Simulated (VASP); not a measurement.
# MoS2 (v_f.a) in VASP: single point with PBEsol+D4

Aim: the single point of MoS2 (v_f.a) with PBEsol+D4.

Program: VASP 6.6.1. These are calculated values, not measurements. Logs are shortened: lines on timing, memory, paths and dates and some standing lists are left out, and cuts for length are marked.

**1. The cell of the first run**

The cell holds a slab with vacuum, 3 atoms: a = 3.157 Å, b = 3.157 Å, c = 24.520 Å, α = 90.00°, β = 90.00°, γ = 120.00°.

**2. Single point, PBEsol+D4**

INCAR

```
SYSTEM = MoS2
  PREC = Accurate
  ENCUT = 400
  EDIFF = 1E-6
  ISMEAR = 0
  SIGMA = 0.04
  LREAL = .FALSE.
  LASPH = .TRUE.
  NELM = 120
  ALGO = Normal
  ISIF = 2
  LWAVE = .FALSE.
  LCHARG = .FALSE.
  LDIPOL = .TRUE.
  IDIPOL = 3
  DIPOL = 0.5 0.5 0.375
  GGA = PS
  IVDW = 13
  NBANDS = 20
  GGA_COMPAT = .FALSE.
  NELMDL = -8
```

KPOINTS

```
regular mesh
0
G
  12 12 1
  0 0 0
```

POSCAR

```
MoS2
1.0
    3.1573229138      0.0000000000      0.0000000000
   -1.5786614569      2.7343218514      0.0000000000
    0.0000000000      0.0000000000     24.5200000000
S Mo
2 1
Direct
    0.6666666667      0.3333333333      0.3119298636
    0.6666666667      0.3333333333      0.4383695576
    0.3333333333      0.6666666667      0.3751205384
```

Potentials or basis: VASP PAW PBE potentials, release 64 (S, Mo_sv).

The run is started by

```sh
$ cat potpaw_PBE.64/S/POTCAR potpaw_PBE.64/Mo_sv/POTCAR > POTCAR
$ mpirun -np 1 vasp_std > vasp.out
```

OUTCAR:

```text
SYSTEM = MoS2
   PREC = Accurate
   ENCUT = 400
   EDIFF = 1E-6
   ISMEAR = 0
   LREAL = .FALSE.
   LASPH = .TRUE.
   NELM = 120
   ISIF = 2
   GGA = PS
   IVDW = 13
   NELMDL = -8

 ion  position               nearest neighbor table
   1  0.667  0.333  0.312-   3 2.39   3 2.39   3 2.39
   2  0.667  0.333  0.438-   3 2.39   3 2.39   3 2.39
   3  0.333  0.667  0.375-   1 2.39   1 2.39   1 2.39   2 2.39   2 2.39   2 2.39

  LATTYP: Found a hexagonal cell.
 ALAT       =     3.1573229138
 C/A-ratio  =     7.7660729262

  Lattice vectors:

 A1 = (   3.1573229138,   0.0000000000,   0.0000000000)
 A2 = (  -1.5786614569,   2.7343218514,   0.0000000000)
 A3 = (   0.0000000000,   0.0000000000,  24.5200000000)

Analysis of symmetry for initial positions (statically):
=====================================================================
 Subroutine PRICEL returns:
 Original cell was already a primitive cell.

 Routine SETGRP: Setting up the symmetry group for a
 hexagonal supercell.

 Subroutine GETGRP returns: Found  6 space group operations
 (whereof  6 operations were pure point group operations)
 out of a pool of 24 trial point group operations.

The static configuration has the point symmetry C_3v.

Analysis of symmetry for dynamics (positions and initial velocities):
=====================================================================
 Subroutine PRICEL returns:
 Original cell was already a primitive cell.

 Routine SETGRP: Setting up the symmetry group for a
 hexagonal supercell.

 Subroutine GETGRP returns: Found  6 space group operations
 (whereof  6 operations were pure point group operations)
 out of a pool of 24 trial point group operations.

The dynamic configuration has the point symmetry C_3v.

 Subroutine INISYM returns: Found  6 space group operations
 (whereof  6 operations are pure point group operations),
 and found     1 'primitive' translations

----------------------------------------------------------------------------------------

                                     Primitive cell

  volume of cell :     211.6845

  direct lattice vectors                    reciprocal lattice vectors
     3.157322914  0.000000000  0.000000000     0.316724018  0.182860697  0.000000000
    -1.578661457  2.734321851  0.000000000     0.000000000  0.365721394  0.000000000
     0.000000000  0.000000000 24.520000000     0.000000000  0.000000000  0.040783034

  length of vectors
     3.157322914  3.157322914 24.520000000     0.365721394  0.365721394  0.040783034

  position of ions in fractional coordinates (direct lattice)
     0.666666667  0.333333333  0.311929864
     0.666666667  0.333333333  0.438369558
     0.333333333  0.666666667  0.375120538

  ion indices of the primitive-cell ions
   primitive index   ion index
                 1           1
                 2           2
                 3           3

----------------------------------------------------------------------------------------

 KPOINTS: regular mesh

Automatic generation of k-mesh.
 Grid dimensions read from file:
 generate k-points for:   12   12    1

 Generating k-lattice:

  Cartesian coordinates                     Fractional coordinates (reciprocal lattice)
     0.026393668  0.015238391  0.000000000     0.083333333  0.000000000  0.000000000
     0.000000000  0.030476783  0.000000000     0.000000000  0.083333333  0.000000000
     0.000000000  0.000000000  0.040783034     0.000000000  0.000000000  1.000000000

  Length of vectors
     0.030476783  0.030476783  0.040783034

  Shift w.r.t. Gamma in fractional coordinates (k-lattice)
     0.000000000  0.000000000  0.000000000

 Subroutine IBZKPT returns following result:
 ===========================================

 Found     19 irreducible k-points:

 Following reciprocal coordinates:
            Coordinates               Weight
  0.000000  0.000000  0.000000      1.000000
  0.083333 -0.000000  0.000000      6.000000
  0.166667  0.000000  0.000000      6.000000
  0.250000  0.000000  0.000000      6.000000
  0.333333  0.000000  0.000000      6.000000
  0.416667  0.000000  0.000000      6.000000
[... 11 lines left out ...]
  0.333333  0.250000  0.000000     12.000000
  0.333333  0.333333  0.000000      2.000000
   k-points           NKPTS =     19   k-points in BZ     NKDIM =     19   number of bands    NBANDS=     20
   number of dos      NEDOS =    301   number of ions     NIONS =      3
   total plane-waves  NPLWV =  92160
   dimension x,y,z NGX =    24 NGY =   24 NGZ =  160
   dimension x,y,z NGXF=    48 NGYF=   48 NGZF=  320
   ions per type =               2   1
   NGX,Y,Z   is equivalent  to a cutoff of  12.64, 12.64, 10.85 a.u.
   NGXF,Y,Z  is equivalent  to a cutoff of  25.27, 25.27, 21.70 a.u.
 SYSTEM =  MoS2
   PREC   = accura    normal or accurate (medium, high low for compatibility)
   ISTART =      0    job   : 0-new  1-cont  2-samecut
   ICHARG =      2    charge: 1-file 2-atom 10-const
   ISPIN  =      1    spin polarized calculation?
   LNONCOLLINEAR =      F non collinear calculations
   LSORBIT =      F    spin-orbit coupling
   LASPH  =      T    aspherical Exc in radial PAW
   ENCUT  =  400.0 eV  29.40 Ry    5.42 a.u.   5.15  5.15 39.99*2*pi/ulx,y,z
   NELM   =    120;   NELMIN=  2; NELMDL= -8     # of ELM steps
   EDIFF  = 0.1E-05   stopping-criterion for ELM
   LREAL  =      F    real-space projection
   EDIFFG = 0.1E-04   stopping-criterion for IOM
   NSW    =      0    number of steps for IOM
   IBRION =     -1    ionic relax: 0-MD 1-quasi-New 2-CG
   NFREE  =      0    steps in history (QN), initial steepest desc. (CG)
   ISIF   =      2    stress and relaxation
   ISYM   =      2    0-nonsym 1-usesym 2-fastsym
   POTIM  = 0.5000    time-step for ionic-motion
   TEBEG  =    0.0;   TEEND  =   0.0 temperature during run
   PSTRESS=    0.0 pullay stress
   NELECT =      26.0000    total number of electrons
   NUPDOWN=      -1.0000    fix difference up-down
   EMIN   =  10.00;   EMAX   =-10.00  energy-range for DOS
   EFERMI =   0.00;   METHOD = LEGACY
   ISMEAR =     0;   SIGMA  =   0.04  broadening in eV -4-tet -1-fermi 0-gaus
   EFERMI_NEDOS =   21; number of points for ismear=-14 and -15
   IALGO  =     38    algorithm
   IMIX   =      4    mixing-type and parameters
     AMIX     =   0.40;   BMIX     =  1.00
     AMIX_MAG =   1.60;   BMIX_MAG =  1.00
  volume/ion in A,a.u.               =      70.56       476.17
  Fermi-wavevector in a.u.,A,eV,Ry     =   0.813772  1.537807  9.010123  0.662225
  Thomas-Fermi vector in A             =   1.923558
   LORBIT       =      0    0 simple, 1 ext, 2 COOP (PROOUT), +10 PAW based schemes
   GGA     = PS    functional components
   LHFCALC =     F    Hartree Fock is set to
   AEXX    =    0.0000 exact exchange contribution
   IVDW    =    13    specifies the selected vdW correction
   LEPSILON=     F    determine dielectric tensor
   LRPA    =     F    only Hartree local field effects (RPA)
 non-spin polarized calculation
 Gauss-broadening in eV      SIGMA  =   0.04
  energy-cutoff  :      400.00
  volume of cell :      211.68
 maximum number of plane-waves:      3870
 NGX is ok and might be reduce to    24
   NGX = 11   NGY = 11   NGZ = 79

 dipolmoment           0.000000      0.000000      0.000032 electrons x Angstroem

 number of electron      26.0000001 magnetization

 dipolmoment           0.000000      0.000000     -0.000057 electrons x Angstroem

 Free energy of the ion-electron system (eV)
  ---------------------------------------------------
  ext. energy  EPLUGINS =         0.00000000
  ---------------------------------------------------
  free energy    TOTEN  =       -23.42044669 eV

  energy without entropy =      -23.42044669  energy(sigma->0) =      -23.42044669

 E-fermi :  -2.4309     XC(G=0):  -3.1553

 val. band max:       -2.7527436683   @ k =   0.0000   0.0000   0.0000
 cond. band min:      -1.0151530128   @ k =   0.3333   0.3333   0.0000
 fundamental gap:      1.7375906554
 Fermi energy:        -2.4309352447

 k-point     1 :       0.0000    0.0000    0.0000
  band No.  band energies     occupation
      1     -63.4542      2.00000
      2     -37.6585      2.00000
      3     -37.4165      2.00000
      4     -37.4165      2.00000
      5     -16.9298      2.00000
      6     -15.5510      2.00000
[... 12 lines left out ...]
     19       2.9350      0.00000
     20       3.3552      0.00000

 k-point     2 :       0.0833   -0.0000    0.0000
  band No.  band energies     occupation
      1     -63.4513      2.00000
      2     -37.6529      2.00000
      3     -37.4448      2.00000
      4     -37.4228      2.00000
      5     -16.8221      2.00000
      6     -15.5081      2.00000
[... 12 lines left out ...]
     19       3.0729      0.00000
     20       3.5394      0.00000

 k-point     3 :       0.1667    0.0000    0.0000
  band No.  band energies     occupation
      1     -63.4436      2.00000
      2     -37.6377      2.00000
      3     -37.5219      2.00000
      4     -37.4404      2.00000
      5     -16.5159      2.00000
      6     -15.3860      2.00000
[... 12 lines left out ...]
     19       3.4757      0.00000
     20       3.9664      0.00000

 k-point     4 :       0.2500    0.0000    0.0000
  band No.  band energies     occupation
      1     -63.4329      2.00000
      2     -37.6259      2.00000
      3     -37.6167      2.00000
      4     -37.4643      2.00000
      5     -16.0621      2.00000
      6     -15.2067      2.00000
[... 314 lines left out ...]
 k-point    18 :       0.3333    0.2500    0.0000
  band No.  band energies     occupation
      1     -63.4077      2.00000
      2     -37.7581      2.00000
      3     -37.6313      2.00000
      4     -37.5668      2.00000
      5     -14.7513      2.00000
      6     -14.6611      2.00000
[... 12 lines left out ...]
     19       5.5329      0.00000
     20       6.6253      0.00000

 k-point    19 :       0.3333    0.3333    0.0000
  band No.  band energies     occupation
      1     -63.4063      2.00000
      2     -37.7276      2.00000
      3     -37.6790      2.00000
      4     -37.5640      2.00000
      5     -14.6678      2.00000
      6     -14.6179      2.00000
[... 12 lines left out ...]
     19       4.9095      0.00000
     20       6.9200      0.00000

------------------------ aborting loop because EDIFF is reached ----------------------------------------

 vacuum level on the upper side and lower side of the slab       (xc-potential included)        -0.013        -0.012

  DFT-D4 for vdW energy calculation

  Edisp (eV):   -0.50507

  FORCE on cell =-STRESS in cart. coord.  units (eV):
  Direction    XX          YY          ZZ          XY          YZ          ZX
  --------------------------------------------------------------------------------------
  -------------------------------------------------------------------------------------
  Total      -1.03360    -1.03360    -0.10104    -0.00000     0.00000     0.00000
  in kB      -7.82299    -7.82299    -0.76474    -0.00000     0.00000     0.00000
  external pressure =       -5.47 kB  Pullay stress =        0.00 kB

 VOLUME and BASIS-vectors are now :
 -----------------------------------------------------------------------------
  energy-cutoff  :      400.00
  volume of cell :      211.68
      direct lattice vectors                 reciprocal lattice vectors
     3.157322914  0.000000000  0.000000000     0.316724018  0.182860697  0.000000000
    -1.578661457  2.734321851  0.000000000     0.000000000  0.365721394  0.000000000
     0.000000000  0.000000000 24.520000000     0.000000000  0.000000000  0.040783034

 POSITION                                       TOTAL-FORCE (eV/Angst)
 -----------------------------------------------------------------------------------
      1.57866      0.91144      7.64852        -0.000000     -0.000000     -0.012495
      1.57866      0.91144     10.74882         0.000000     -0.000000     -0.009906
     -0.00000      1.82288      9.19796         0.000000      0.000000      0.022400
 -----------------------------------------------------------------------------------
    total drift:                                0.000000      0.000000     -0.000120

  FREE ENERGIE OF THE ION-ELECTRON SYSTEM (eV)
  ---------------------------------------------------
  free  energy   TOTEN  =       -23.9255191172 eV

  energy  without entropy=      -23.9255191172  energy(sigma->0) =      -23.92551912

 vacuum level on the upper side and lower side of the slab         3.198         3.199
```

Wall time 3.3 min (1 thread of AMD EPYC 7R13, shared host); peak memory 0.25 GiB.

Results:

| Property | Result |
| --- | --- |
| Free energy | -23.9255 eV |
| Largest force | 0.022 eV/Å |
| Band gap on the k mesh | 1.74 eV, indirect (least direct gap 1.74 eV) |
| Dispersion energy per atom | -0.168 eV |

Forces on the atoms (eV/Å):
```
S    0.000  0.000 -0.012
S    0.000  0.000 -0.010
Mo   0.000  0.000  0.022
```

Levels at points of the mesh, in eV from the valence-band top:
```csv
k point,band 9,band 10,band 11,band 12,band 13,band 14,band 15,band 16,band 17,band 18
"(0.00, 0.00, 0.00)",-2.66,-1.78,-1.50,-1.50,0.00,2.86,2.86,3.16,3.16,5.53
"(0.50, 0.00, 0.00)",-4.15,-3.22,-1.87,-0.93,-0.64,2.35,2.88,3.97,4.48,6.20
```

Caveat: the PAW data sets were made with another functional, which shifts forces and pressure a little.
